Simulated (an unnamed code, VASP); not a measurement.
**One calculation of GaSb, two programs**

File INCAR:

```
SYSTEM = GaSb
PREC = Accurate ; ENCUT = 520
EDIFF = 1E-6 ; ISMEAR = 0
SIGMA = 0.15 ; LREAL = .False.
LASPH = .True. ; NELM = 100
ALGO = Normal ; ISIF = 2
LWAVE = .False. ; LCHARG = .False.
GGA = PE ; NBANDS = 16
```

File KPOINTS:

```
regular mesh
0
Gamma
  16 16 16
  0 0 0
```

POSCAR

```
GaSb
1.0
   -1.6298958605      2.4261086999      3.0270961083
    1.6298958605     -2.4261086999      3.0270961083
    1.6298958605      2.4261086999     -3.0270961083
Ga Sb
1 1
Direct
    0.0000000000      0.0000000000      0.0000000000
    0.5000000000      0.5000000000      0.0000000000
```

Input for the unnamed code:

```yaml
crystal:
  lattice:
    - [-1.6298958605, 2.4261086999, 3.0270961083]
    - [1.6298958605, -2.4261086999, 3.0270961083]
    - [1.6298958605, 2.4261086999, -3.0270961083]
  atoms:
    - { symbol: Ga, position: [0.0, 0.0, 0.0] }
    - { symbol: Sb, position: [0.5, 0.5, 0.0] }
basis:
  ecutwfc: 420
kpoints:
  mp_grid: { grid: [16, 16, 16] }
hamiltonian:
  xc: pbe
  pseudopotentials: { kind: paw, paw: { folder: soft_1 } }
scf:
  occupations: { method: gaussian, width: 0.15 }
output:
  forces: true
  stress: true
  eigenvalues: true
```

Change from the starting cell: strain +e along x and -e along y +0.0400, strain +e along z and -e/2 along x and y +0.0500.

Alike in both runs: task single point; functional PBE; k mesh 16 × 16 × 16; occupations gaussian, width 0.15 eV; no spin polarisation.

|  | VASP | unnamed code |
| --- | --- | --- |
| version | VASP 6.6.1 | unnamed code |
| potentials or method | VASP PAW PBE potentials, release 64 (Ga_d, Sb) | scalar-relativistic, plane waves, PAW |
| plane-wave cutoff (eV) | 520 | 420 |
| valence electrons in the cell | 18 | 28 |

The unnamed code gave:

- gap on the k mesh at the Fermi level (eV): none
- pressure (GPa): 0.9
- traceless stress, the component that is largest in VASP (GPa): -5.42

Problem. Estimate VASP's values.

Solution. gap on the k mesh at the Fermi level (eV): none; pressure (GPa): 0.9; traceless stress, the component that is largest in VASP (GPa): -5.43.

A gap of «none» marks a metal or a gap that the smearing closes. With one functional, cell and mesh, what is left measures potentials, basis and numerics. VASP's potentials hold 18 valence electrons a cell and the unnamed code's 28, so a difference there can come from the potentials and not from the codes.

Neither program's run includes spin-orbit coupling.

Time and hardware:

- unnamed code: 14 s of wall time on 2 threads of an Intel Xeon Platinum 8488C (Sapphire Rapids), started by `dft run input.yaml --threads 2 --pin off --max-ram 4096MiB --backend cpu --events-out ev --progress --plain --runs-dir out`.

Each run was timed once on a shared host, so it is rough. A run may also have computed things that aren't shown. The unnamed code was a development build.
